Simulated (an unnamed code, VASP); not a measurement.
**PC5 in VASP and in the unnamed code**

```
P C
1.0
     0.00000    3.02978    3.02978
     3.02978    0.00000    3.02978
     3.02978    3.02978    0.00000
P C
1 5
Cartesian
  0.0000 0.0000 0.0000
  1.5149 1.5149 1.5149
  2.4748 2.4748 3.5847
  2.4748 3.5847 2.4748
  3.5847 2.4748 2.4748
  3.5847 3.5847 3.5847
```

Change from the starting cell: species swapped into the TbCu5 type (F-43m, No. 216).

Alike in both runs: task relaxation of cell and atoms; functional PBE; k mesh 10 × 10 × 10; occupations gaussian, width 0.1 eV; no spin polarisation.

|  | VASP | unnamed code |
| --- | --- | --- |
| version | VASP 6.6.1 | unnamed code |
| potentials or method | VASP PAW PBE potentials, release 64 (P, C) | scalar-relativistic, plane waves, PAW |
| plane-wave cutoff (eV) | 600 | 420 |
| valence electrons in the cell | 25 | 25 |

|  | VASP | unnamed code | unnamed code less VASP |
| --- | --- | --- | --- |
| gap on the k mesh at the Fermi level, each at its own relaxed structure (eV) | none | none | - |
| relaxed volume (Å³/atom) | 9.28 | 9.29 | +0.003 |
| relaxed length of the cell vector where the two differ most in proportion (Å) | 4.287 | 4.287 | +0.0004 |

A gap of «none» marks a metal or a gap that the smearing closes.

Run times:

- unnamed code: 30 s of wall time on 1 thread of an Arm Neoverse V1, started by `dft run input.yaml --threads 1 --pin off --max-ram 2560MiB --backend cpu --events-out ev --progress --plain --runs-dir out`.

Each time is that of a single run on a host shared with other jobs, which can slow it. The unnamed code's time covers its whole relaxation, of 4 steps. The unnamed code was a development build.
